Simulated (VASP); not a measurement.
Rb3Sr, 4 atoms in the cell. The structure is cubic, space group Fm-3m (No. 225). The conventional cell has a = 11.131 Å, b = 11.131 Å, c = 11.131 Å, α = 90.00°, β = 90.00°, γ = 90.00°. 

- Program: VASP 6.6.1
- Task: single point
- Functional: revPBE
- Potentials or basis: VASP PAW PBE potentials, release 64 (Sr_sv, Rb_sv)
- Cutoff: 500 eV
- k mesh: 3 × 3 × 3
- Occupations: methfessel-paxton, width 0.1 eV
- Spin: no spin polarisation
- Dipole correction: no
- Further INCAR settings: ALGO = Normal; EDIFF = 1e-06; NBANDS = 26

Potentials or basis: VASP PAW PBE potentials, release 64 (Sr_sv, Rb_sv).

The run is started by

```console
$ cat potpaw_PBE.64/Sr_sv/POTCAR potpaw_PBE.64/Rb_sv/POTCAR > POTCAR
$ mpirun -np 1 vasp_std > vasp.out
```

Hardware: 1 thread of Intel Xeon 8481C, on a shared host.

Task: How long does it take, and how much memory?

Result: It took 56 s on 1 thread of Intel Xeon 8481C (shared host), peak memory 0.49 GiB. Counts: scf iterations 13, k points 4.
